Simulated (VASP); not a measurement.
The system is Yb3BP3.

```
CELL_PARAMETERS angstrom
5.19551 0.00000 0.00000
0.00000 5.19551 0.00000
0.00000 0.00000 5.19551
ATOMIC_POSITIONS crystal
Yb 0.50000 0.50000 0.00000
Yb 0.00000 0.50000 0.50000
Yb 0.50000 0.00000 0.50000
B 0.50000 0.50000 0.50000
P 0.50000 0.00000 0.00000
P 0.00000 0.50000 0.00000
P 0.00000 0.00000 0.50000
```

The cell was generated, and may not be a known phase.

```yaml
Program: VASP 6.6.1
Task: relaxation of cell and atoms
Functional: PBE
Potentials_or_basis: VASP PAW PBE potentials, release 64 (Yb, B, P)
Cutoff: 600 eV
k_mesh: 4 × 4 × 4
Occupations: gaussian, width 0.1 eV
Spin: no spin polarisation
```

At the start: pressure 10.7 GPa; volume 20.03 Å³/atom.

Q: How do energy, volume and symmetry change on relaxing?

A: Over 3 steps the energy falls by 91.9 meV/atom and the volume is 23.24 Å³/atom (+16.0 %); space group Pm-3m (No. 221, to 0.1 Å) before and after.

Step by step:
| step | energy change (eV) | largest force (eV/Å) | pressure (GPa) | volume (Å³) |
| --- | --- | --- | --- | --- |
| 1 | 0.0000 | 0.0000 | 10.67 | 140.24 |
| 2 | -0.5898 | 0.0000 | -1.20 | 169.09 |
| 3 | -0.6435 | 0.0000 | -0.20 | 162.67 |

Final structure:
```
Yb B P
1.0
     5.45890    0.00000    0.00000
     0.00000    5.45890    0.00000
     0.00000    0.00000    5.45890
Yb B P
3 1 3
Direct
  0.50000 0.50000 0.00000
  0.00000 0.50000 0.50000
  0.50000 0.00000 0.50000
  0.50000 0.50000 0.50000
  0.50000 0.00000 0.00000
  0.00000 0.50000 0.00000
  0.00000 0.00000 0.50000
```

Caveat: the volume moved by over 15 % at a fixed basis, so the end points are rough.

Cost: the PBE cell relaxation behind this (7 atoms in its input) took 46 min of wall time on one MPI rank of Intel Xeon 8259CL. Launch command: `mpirun -np 1 vasp_std > vasp.out`. The host was shared, so the time is rough.
